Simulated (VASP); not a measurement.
# GaSb (P1) in VASP: further runs

The runs below take GaSb through single point, with PBE.

All numbers are computed with VASP 6.6.1; they aren't measurements. Logs are shortened: lines on timing, memory, paths and dates and some standing lists are left out, and cuts for length are marked.

**1. The cell of the first run**

The typed cell holds 2 atoms: a = 4.326 Å, b = 4.326 Å, c = 4.326 Å, α = 60.00°, β = 60.00°, γ = 60.00°.

**2. Single point, PBE**

File INCAR:

```
SYSTEM = GaSb
ALGO = Normal
EDIFF = 1E-6
ENCUT = 520
GGA = PE
ISIF = 2
ISMEAR = 1
LASPH = .TRUE.
LCHARG = .FALSE.
LREAL = .FALSE.
LWAVE = .FALSE.
NBANDS = 16
NELM = 100
PREC = Accurate
SIGMA = 0.02
```

File KPOINTS:

```
k-points
0
G
  4 4 4
  0 0 0
```

File POSCAR:

```
GaSb
1.0
    0.0000000000      3.0590000000      3.0590000000
    3.0590000000      0.0000000000      3.0590000000
    3.0590000000      3.0590000000      0.0000000000
Ga Sb
1 1
Direct
    0.0005400000      0.0033200000      0.0072200000
    0.2606372605      0.2303427395      0.2461827395
```

Potentials or basis: VASP PAW PBE potentials, release 64 (Ga_d, Sb).

The run is started by

```sh
cat potpaw_PBE.64/Ga_d/POTCAR potpaw_PBE.64/Sb/POTCAR > POTCAR
mpirun -np 1 vasp_std > vasp.out
```

OUTCAR:

```text
SYSTEM = GaSb
   EDIFF = 1E-6
   ENCUT = 520
   GGA = PE
   ISIF = 2
   ISMEAR = 1
   LASPH = .TRUE.
   LREAL = .FALSE.
   NELM = 100
   PREC = Accurate

 ion  position               nearest neighbor table
   1  0.001  0.003  0.007-   2 2.57   2 2.62   2 2.69   2 2.73
   2  0.261  0.230  0.246-   1 2.57   1 2.62   1 2.69   1 2.73

  LATTYP: Found a face centered cubic cell.
 ALAT       =     6.1180000000

  Lattice vectors:

 A1 = (   0.0000000000,   3.0590000000,   3.0590000000)
 A2 = (   3.0590000000,   0.0000000000,   3.0590000000)
 A3 = (   3.0590000000,   3.0590000000,   0.0000000000)

Analysis of symmetry for initial positions (statically):
[... 5 lines left out ...]
 face centered cubic supercell.

 Subroutine GETGRP returns: Found  1 space group operations
 (whereof  1 operations were pure point group operations)
 out of a pool of 48 trial point group operations.

The static configuration has the point symmetry C_1 .

Analysis of symmetry for dynamics (positions and initial velocities):
[... 5 lines left out ...]
 face centered cubic supercell.

 Subroutine GETGRP returns: Found  1 space group operations
 (whereof  1 operations were pure point group operations)
 out of a pool of 48 trial point group operations.

The dynamic configuration has the point symmetry C_1 .

 Subroutine INISYM returns: Found  1 space group operations
 (whereof  1 operations are pure point group operations),
 and found     1 'primitive' translations

----------------------------------------------------------------------------------------

                                     Primitive cell

  volume of cell :      57.2491

  direct lattice vectors                    reciprocal lattice vectors
     0.000000000  3.059000000  3.059000000    -0.163452109  0.163452109  0.163452109
     3.059000000  0.000000000  3.059000000     0.163452109 -0.163452109  0.163452109
     3.059000000  3.059000000  0.000000000     0.163452109  0.163452109 -0.163452109

  length of vectors
     4.326079287  4.326079287  4.326079287     0.283107357  0.283107357  0.283107357

  position of ions in fractional coordinates (direct lattice)
     0.000540000  0.003320000  0.007220000
     0.260637260  0.230342740  0.246182739

  ion indices of the primitive-cell ions
   primitive index   ion index
                 1           1
                 2           2

----------------------------------------------------------------------------------------

 KPOINTS: k-points

Automatic generation of k-mesh.
 Grid dimensions read from file:
 generate k-points for:    4    4    4

 Generating k-lattice:

  Cartesian coordinates                     Fractional coordinates (reciprocal lattice)
    -0.040863027  0.040863027  0.040863027     0.250000000  0.000000000  0.000000000
     0.040863027 -0.040863027  0.040863027     0.000000000  0.250000000  0.000000000
     0.040863027  0.040863027 -0.040863027     0.000000000  0.000000000  0.250000000

  Length of vectors
     0.070776839  0.070776839  0.070776839

  Shift w.r.t. Gamma in fractional coordinates (k-lattice)
     0.000000000  0.000000000  0.000000000

 Subroutine IBZKPT returns following result:
 ===========================================

 Found     36 irreducible k-points:

 Following reciprocal coordinates:
            Coordinates               Weight
  0.000000  0.000000  0.000000      1.000000
  0.250000  0.000000  0.000000      2.000000
  0.000000  0.250000  0.000000      2.000000
  0.000000  0.000000  0.250000      2.000000
  0.250000  0.250000  0.250000      2.000000
  0.500000  0.000000  0.000000      1.000000
[... 16 lines left out ...]
  0.250000  0.500000  0.500000      2.000000
  0.500000  0.000000  0.250000      2.000000
 [... further k-points ...]
   k-points           NKPTS =     36   k-points in BZ     NKDIM =     36   number of bands    NBANDS=     16
   number of dos      NEDOS =    301   number of ions     NIONS =      2
   total plane-waves  NPLWV =  32768
   dimension x,y,z NGX =    32 NGY =   32 NGZ =   32
   dimension x,y,z NGXF=    64 NGYF=   64 NGZF=   64
   ions per type =               1   1
   NGX,Y,Z   is equivalent  to a cutoff of  12.30, 12.30, 12.30 a.u.
   NGXF,Y,Z  is equivalent  to a cutoff of  24.59, 24.59, 24.59 a.u.
 SYSTEM =  GaSb
   PREC   = accura    normal or accurate (medium, high low for compatibility)
   ISTART =      0    job   : 0-new  1-cont  2-samecut
   ICHARG =      2    charge: 1-file 2-atom 10-const
   ISPIN  =      1    spin polarized calculation?
   LNONCOLLINEAR =      F non collinear calculations
   LSORBIT =      F    spin-orbit coupling
   LASPH  =      T    aspherical Exc in radial PAW
   ENCUT  =  520.0 eV  38.22 Ry    6.18 a.u.   8.04  8.04  8.04*2*pi/ulx,y,z
   NELM   =    100;   NELMIN=  2; NELMDL= -5     # of ELM steps
   EDIFF  = 0.1E-05   stopping-criterion for ELM
   LREAL  =      F    real-space projection
   EDIFFG = 0.1E-04   stopping-criterion for IOM
   NSW    =      0    number of steps for IOM
   IBRION =     -1    ionic relax: 0-MD 1-quasi-New 2-CG
   NFREE  =      0    steps in history (QN), initial steepest desc. (CG)
   ISIF   =      2    stress and relaxation
   ISYM   =      2    0-nonsym 1-usesym 2-fastsym
   POTIM  = 0.5000    time-step for ionic-motion
   TEBEG  =    0.0;   TEEND  =   0.0 temperature during run
   PSTRESS=    0.0 pullay stress
   NELECT =      18.0000    total number of electrons
   NUPDOWN=      -1.0000    fix difference up-down
   EMIN   =  10.00;   EMAX   =-10.00  energy-range for DOS
   EFERMI =   0.00;   METHOD = LEGACY
   ISMEAR =     1;   SIGMA  =   0.02  broadening in eV -4-tet -1-fermi 0-gaus
   EFERMI_NEDOS =   21; number of points for ismear=-14 and -15
   IALGO  =     38    algorithm
   IMIX   =      4    mixing-type and parameters
     AMIX     =   0.40;   BMIX     =  1.00
     AMIX_MAG =   1.60;   BMIX_MAG =  1.00
  volume/ion in A,a.u.               =      28.62       193.17
  Fermi-wavevector in a.u.,A,eV,Ry     =   1.113208  2.103657 16.860766  1.239231
  Thomas-Fermi vector in A             =   2.249790
   LORBIT       =      0    0 simple, 1 ext, 2 COOP (PROOUT), +10 PAW based schemes
   GGA     = PE    functional components
   LHFCALC =     F    Hartree Fock is set to
   AEXX    =    0.0000 exact exchange contribution
   IVDW    =     0    specifies the selected vdW correction
   LEPSILON=     F    determine dielectric tensor
   LRPA    =     F    only Hartree local field effects (RPA)
 non-spin polarized calculation
 Methfessel and Paxton  Order N= 1 SIGMA  =   0.02
  energy-cutoff  :      520.00
  volume of cell :       57.25
 maximum number of plane-waves:      1572
   NGX = 17   NGY = 17   NGZ = 17

 number of electron      18.0000001 magnetization

 Free energy of the ion-electron system (eV)
  ---------------------------------------------------
  ext. energy  EPLUGINS =         0.00000000
  ---------------------------------------------------
  free energy    TOTEN  =        -7.11109755 eV

  energy without entropy =       -7.11111567  energy(sigma->0) =       -7.11110359

 E-fermi :   4.9884     XC(G=0):  -9.0605

 val. band max:        4.9715549010   @ k =   0.0000   0.0000   0.0000
 cond. band min:       5.1282250506   @ k =   0.0000   0.5000   0.0000
 fundamental gap:      0.1566701496
 Fermi energy:         4.9883925259

 k-point     1 :       0.0000    0.0000    0.0000
  band No.  band energies     occupation
      1     -10.1682      2.00000
      2     -10.1595      2.00000
      3     -10.1533      2.00000
      4     -10.1100      2.00000
      5     -10.1097      2.00000
      6      -6.5738      2.00000
[... 8 lines left out ...]
     15      13.4805      0.00000
     16      13.4911      0.00000

 k-point     2 :       0.2500    0.0000    0.0000
  band No.  band energies     occupation
      1     -10.1768      2.00000
      2     -10.1562      2.00000
      3     -10.1481      2.00000
      4     -10.1105      2.00000
      5     -10.1098      2.00000
      6      -5.9506      2.00000
[... 8 lines left out ...]
     15      12.3931      0.00000
     16      12.5033      0.00000

 k-point     3 :       0.0000    0.2500    0.0000
  band No.  band energies     occupation
      1     -10.1749      2.00000
      2     -10.1586      2.00000
      3     -10.1513      2.00000
      4     -10.1102      2.00000
      5     -10.1100      2.00000
      6      -5.9808      2.00000
[... 8 lines left out ...]
     15      12.5241      0.00000
     16      12.6208      0.00000

 k-point     4 :       0.0000    0.0000    0.2500
  band No.  band energies     occupation
      1     -10.1744      2.00000
      2     -10.1583      2.00000
      3     -10.1512      2.00000
      4     -10.1102      2.00000
      5     -10.1097      2.00000
      6      -5.9703      2.00000
[... 8 lines left out ...]
     15      12.4584      0.00000
     16      12.5972      0.00000

 k-point     5 :       0.2500    0.2500    0.2500
  band No.  band energies     occupation
      1     -10.1805      2.00000
      2     -10.1514      2.00000
      3     -10.1469      2.00000
      4     -10.1107      2.00000
      5     -10.1105      2.00000
      6      -5.9369      2.00000
[... 8 lines left out ...]
     15      12.3446      0.00000
     16      12.4256      0.00000

 k-point     6 :       0.5000    0.0000    0.0000
  band No.  band energies     occupation
      1     -10.1886      2.00000
      2     -10.1504      2.00000
      3     -10.1443      2.00000
      4     -10.1100      2.00000
      5     -10.1086      2.00000
      6      -4.9080      2.00000
[... 8 lines left out ...]
     15      14.5876      0.00000
     16      14.9141      0.00000
[... 267 lines left out ...]
 k-point    21 :       0.0000    0.2500    0.5000
  band No.  band energies     occupation
      1     -10.1962      2.00000
      2     -10.1466      2.00000
      3     -10.1392      2.00000
      4     -10.1152      2.00000
      5     -10.1076      2.00000
      6      -4.6826      2.00000
[... 8 lines left out ...]
     15      14.8663      0.00000
     16      15.2374      0.00000

 k-point    22 :      -0.2500    0.2500   -0.2500
  band No.  band energies     occupation
      1     -10.1943      2.00000
      2     -10.1470      2.00000
      3     -10.1398      2.00000
      4     -10.1158      2.00000
      5     -10.1079      2.00000
      6      -4.7124      2.00000
[... 8 lines left out ...]
     15      15.1204      0.00000
     16      15.2661      0.00000

 k-point    23 :       0.2500    0.5000    0.5000
  band No.  band energies     occupation
      1     -10.1971      2.00000
      2     -10.1447      2.00000
      3     -10.1349      2.00000
      4     -10.1161      2.00000
      5     -10.1084      2.00000
      6      -4.5876      2.00000
[... 8 lines left out ...]
     15      14.9867      0.00000
     16      15.4475      0.00000

 k-point    24 :       0.5000    0.0000    0.2500
  band No.  band energies     occupation
      1     -10.1952      2.00000
      2     -10.1430      2.00000
      3     -10.1398      2.00000
      4     -10.1151      2.00000
      5     -10.1083      2.00000
      6      -4.6200      2.00000
[... 8 lines left out ...]
     15      14.8949      0.00000
     16      15.3621      0.00000

 [... further k-points ...]
[... 5 lines left out ...]
  --------------------------------------------------------------------------------------
  -------------------------------------------------------------------------------------
  Total        1.2204816      1.2357982      1.2335088      0.3114835      0.8259309      0.0983920
  in kB       34.1565010     34.5851541     34.5210836      8.7172051     23.1145726      2.7536065
  external PRESSURE =      34.4209129 kB  Pullay stress =       0.0000000 kB

 VOLUME and BASIS-vectors are now :
 -----------------------------------------------------------------------------
  energy-cutoff  :      520.00
  volume of cell :       57.25
      direct lattice vectors                 reciprocal lattice vectors
     0.000000000  3.059000000  3.059000000    -0.163452109  0.163452109  0.163452109
     3.059000000  0.000000000  3.059000000     0.163452109 -0.163452109  0.163452109
     3.059000000  3.059000000  0.000000000     0.163452109  0.163452109 -0.163452109

 POSITION                                       TOTAL-FORCE (eV/Angst)
 -----------------------------------------------------------------------------------
      0.03224      0.02374      0.01181        -0.802337     -0.144317     -0.313936
      1.45769      1.55036      1.50191         0.802337      0.144317      0.313936
 -----------------------------------------------------------------------------------
    total drift:                               -0.000080     -0.000210      0.000094

  FREE ENERGIE OF THE ION-ELECTRON SYSTEM (eV)
  ---------------------------------------------------
  free  energy   TOTEN  =        -7.1110975550 eV

  energy  without entropy=       -7.1111156739  energy(sigma->0) =       -7.11110359
```

Run time: 41 s. Hardware: 1 thread of Intel Xeon 8259CL, shared host; peak memory 0.19 GiB.

Results:

| Item | Value |
| --- | --- |
| Free energy | -7.1111 eV |
| Pressure | 3.4 GPa |
| Largest force | 0.874 eV/Å |
| Band gap on the k mesh | 0.16 eV, indirect (least direct gap 0.24 eV) |

Forces in eV/Å, atoms in the order of the input:
```
Ga  -0.802 -0.144 -0.314
Sb   0.802  0.144  0.314
```

Stress tensor (GPa, compression positive):
```
3.42 0.87 0.28
0.87 3.46 2.31
0.28 2.31 3.45
```

Caveat: the k points lie up to 0.44 Å⁻¹ apart; spin-orbit coupling is left out, which moves the levels of the heavy elements. A k mesh can miss the band edges.

**3. Single point, PBE**

File INCAR:

```
SYSTEM = GaSb
ALGO     = Normal         ! electronic algorithm
EDIFF    = 1E-7           ! SCF threshold, eV
ENCUT    = 520            ! plane-wave cutoff, eV
GGA      = PE             ! functional
ISIF     = 2              ! what is computed and relaxed
ISMEAR   = 1              ! smearing method
LASPH    = .True.         ! aspherical terms in the spheres
LCHARG   = .False.        ! write CHGCAR
LREAL    = .False.        ! projectors in reciprocal space
LWAVE    = .False.        ! write WAVECAR
NBANDS   = 16             ! bands
NELM     = 60             ! most SCF steps
PREC     = Accurate       ! precision mode
SIGMA    = 0.02           ! smearing width, eV
```

File KPOINTS:

```
k-points
0
Gamma
  4 4 4
  0 0 0
```

Edit POSCAR of step 2 so:

```diff
@@ -9,2 +9,2 @@
     0.0005400000      0.0033200000      0.0072200000
-    0.2606372605      0.2303427395      0.2461827395
+    0.2565509578      0.2344290422      0.2502690422
```

Potentials or basis: VASP PAW PBE potentials, release 64 (Ga_d, Sb).

The run is started by

```sh
cat potpaw_PBE.64/Ga_d/POTCAR potpaw_PBE.64/Sb/POTCAR > POTCAR
mpirun -np 1 vasp_std > vasp.out
```

It took 42 s on 1 thread of Intel Xeon 8259CL, shared host; peak memory 0.19 GiB.

It converged, with:

| Quantity | Value |
| --- | --- |
| Free energy | -7.1285 eV |
| Pressure | 3.3 GPa |
| Largest force | 0.679 eV/Å |
| Band gap on the k mesh | 0.19 eV, direct |

Forces in eV/Å, atoms in the order of the input:
```
Ga  -0.594 -0.129 -0.302
Sb   0.594  0.129  0.302
```

Stress tensor (GPa, compression positive):
```
3.38 0.87 0.22
0.87 3.32 1.77
0.22 1.77 3.34
```

Levels at points of the mesh, in eV from the valence-band top:
| k point | band 5 | band 6 | band 7 | band 8 | band 9 | band 10 | band 11 | band 12 | band 13 | band 14 |
| --- | --- | --- | --- | --- | --- | --- | --- | --- | --- | --- |
| (0.00, 0.00, 0.00) | -15.06 | -11.53 | -0.32 | -0.04 | 0.00 | 0.19 | 2.52 | 2.69 | 2.92 | 5.76 |
| (0.50, 0.00, 0.00) | -15.06 | -9.88 | -6.50 | -1.38 | -1.01 | 0.39 | 3.42 | 3.98 | 6.43 | 9.28 |
| (0.00, 0.50, 0.00) | -15.06 | -9.98 | -6.20 | -1.36 | -1.09 | 0.20 | 3.43 | 3.81 | 6.34 | 9.40 |
| (0.00, 0.00, 0.50) | -15.06 | -9.94 | -6.34 | -1.40 | -1.02 | 0.29 | 3.38 | 3.93 | 6.38 | 9.37 |
| (0.50, 0.50, 0.50) | -15.06 | -9.81 | -6.67 | -1.30 | -1.08 | 0.50 | 3.58 | 3.92 | 6.49 | 9.14 |
| (0.50, 0.50, 0.00) | -15.06 | -9.07 | -6.88 | -2.66 | -2.59 | 0.82 | 1.20 | 8.56 | 8.70 | 9.99 |
| (0.00, 0.50, 0.50) | -15.06 | -9.08 | -6.85 | -2.72 | -2.55 | 0.77 | 1.26 | 8.49 | 8.77 | 9.95 |
| (0.50, 0.00, 0.50) | -15.06 | -9.07 | -6.89 | -2.63 | -2.62 | 0.84 | 1.18 | 8.62 | 8.65 | 10.00 |

Caveat: the k points lie up to 0.44 Å⁻¹ apart; spin-orbit coupling is left out, which moves the levels of the heavy elements. A k mesh can miss the band edges.

(Part 1 of 2 ends here.)
